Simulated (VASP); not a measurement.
A run of VASP 6.6.1:

The input INCAR:

```
SYSTEM = TiO2
ALGO     = Normal         ! electronic algorithm
EDIFF    = 1E-7           ! SCF threshold, eV
EDIFFG   = -0.01          ! ionic threshold
ENCUT    = 600            ! plane-wave cutoff, eV
GGA      = CA             ! functional
GGA_COMPAT= .FALSE.      
IBRION   = 2              ! ionic algorithm
ISIF     = 4              ! what is computed and relaxed
ISMEAR   = 0              ! smearing method
LASPH    = .TRUE.         ! aspherical terms in the spheres
LCHARG   = .FALSE.        ! write CHGCAR
LREAL    = .FALSE.        ! projectors in reciprocal space
LWAVE    = .FALSE.        ! write WAVECAR
NELM     = 120            ! most SCF steps
NELMIN   = 4            
NSW      = 100            ! ionic steps
PREC     = Accurate       ! precision mode
SIGMA    = 0.01           ! smearing width, eV
```

Contents of KPOINTS:

```
k-points
0
G
  4 4 3
  0 0 0
```

Contents of POSCAR:

```
TiO2
1.0
    3.8273490000      0.0000000000      0.0000000000
   -0.0008784179      3.8273488992      0.0000000000
   -1.8619738737     -1.8624012659      4.7966369089
Ti O
2 4
Direct
    0.1341100000      0.8658900000      0.2500000000
    0.8658900000      0.1341100000      0.7500000000
    0.3312210000      0.0887550000      0.6671490000
    0.6687790000      0.9112450000      0.3328510000
    0.9112450000      0.6687790000      0.8328510000
    0.0887550000      0.3312210000      0.1671490000
```

Potentials or basis: VASP PAW LDA potentials, release 64 (Ti_sv, O).

Launch:

```sh
$ cat potpaw_LDA.64/Ti_sv/POTCAR potpaw_LDA.64/O/POTCAR > POTCAR
$ mpirun -np 1 vasp_std > vasp.out
```

Hardware: 1 thread of Intel Xeon 8481C (shared host).

Task: Estimate the wall time of this run.

Result: Run time: 5.7 min on 1 thread of Intel Xeon 8481C, with other jobs on the host, peak memory 0.19 GiB. Counts: scf iterations 108, k points 17, ion steps 14.
